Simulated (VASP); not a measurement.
Write the native input for VASP 6.6.1 that does the following.

```yaml
Task: single point
Functional: PBE
Potentials_or_basis: VASP PAW PBE potentials, release 64 (Fe)
Cutoff: 520 eV
k_mesh: 18 × 18 × 18
Occupations: fermi-dirac, width 0.03 eV
Spin: collinear spin, ferromagnetic start
Starting_moments: "[3.0] μB"
Dipole_correction: no
Further_INCAR_settings: ALGO = Normal; EDIFF = 1e-06; NBANDS = 14
```

The structure of Fe lies in POSCAR:

```
Fe
1.0
    2.3835230617      0.0000000000      0.0000000000
    0.0000000000      2.3835230617      0.0000000000
    0.0000000000      0.0000000000      2.3835230617
Fe
1
Direct
    0.0000000000      0.0000000000      0.0000000000
```

This cell differs from its parent crystal: volume scaled by 1.02.

The input as run:

INCAR

```
SYSTEM = Fe
ALGO = Normal
EDIFF = 1E-6
ENCUT = 520
GGA = PE
ISIF = 2
ISMEAR = -1
ISPIN = 2
LASPH = .True.
LCHARG = .False.
LMAXMIX = 4
LORBIT = 11
LREAL = .False.
LWAVE = .False.
MAGMOM = 3
NBANDS = 14
NELM = 150
PREC = Accurate
SIGMA = 0.03
```

KPOINTS

```
k-points
0
Gamma
  18 18 18
  0 0 0
```

Potentials or basis: VASP PAW PBE potentials, release 64 (Fe).

Launch:

```sh
$ cat potpaw_PBE.64/Fe/POTCAR > POTCAR
$ mpirun -np 1 vasp_std > vasp.out
```

It gave:

```yaml
Pressure: -2.7 GPa
Net_moment: 2.41 μB per cell
Site_moments: Fe +2.40 μB
Valence_electrons_inside_the_program's_atomic_spheres: Fe 7.14
```

Wall time 54 s on 1 thread of Intel Xeon 6975P-C, with other jobs on the host, peak memory 0.17 GiB.
